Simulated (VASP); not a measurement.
A run of VASP 6.6.1 is set up as follows.

Contents of POSCAR:

```
CuI
1.0
    0.0000000000      2.9492370000      2.9492370000
    2.9492370000      0.0000000000      2.9492370000
    2.9492370000      2.9492370000      0.0000000000
Cu I
1 1
Direct
    0.2500000000      0.2500000000      0.2500000000
    0.0000000000      0.0000000000      0.0000000000
```

INCAR.step1

```
SYSTEM = CuI
PREC = Accurate
ENCUT = 520
ISMEAR = -1
SIGMA = 0.02
LREAL = .False.
LASPH = .True.
NELM = 60
NBANDS = 16
GGA = PE
ALGO = Normal
EDIFF = 1E-4
LWAVE = .True.
LCHARG = .False.
```

The input INCAR.step2:

```
SYSTEM = CuI
PREC = Accurate
ENCUT = 520
EDIFF = 1E-7
ISMEAR = -1
SIGMA = 0.02
LREAL = .False.
LASPH = .True.
NELM = 60
ALGO = Normal
ISIF = 2
LWAVE = .False.
LCHARG = .False.
METAGGA = R2SCAN
LMIXTAU = .True.
NBANDS = 16
ISTART = 1
```

Contents of KPOINTS:

```
Automatic mesh
0
Gamma
  8 8 8
  0 0 0
```

Potentials or basis: VASP PAW PBE potentials, release 64 (Cu, I).

Command:

```bash
$ cat potpaw_PBE.64/Cu/POTCAR potpaw_PBE.64/I/POTCAR > POTCAR
$ cp INCAR.step1 INCAR
$ mpirun -np 1 vasp_std > vasp.out
$ cp INCAR.step2 INCAR
$ mpirun -np 1 vasp_std > vasp.out
```

(1) Predict the band gap on the k mesh.

(2) Estimate the pressure.

Answers

(1) 1.87 eV.

(2) 3.2 GPa.

Caveat: the cell stands under pressure; the PAW data sets were made with another functional, which shifts forces and pressure a little; spin-orbit coupling is left out, which moves the levels of the heavy elements.

Timing: the r2SCAN single point behind this (2 atoms in its input) needed 98 s of wall time on one MPI rank of Intel Xeon 6975P-C (Granite Rapids). The host was shared, so the time is rough.
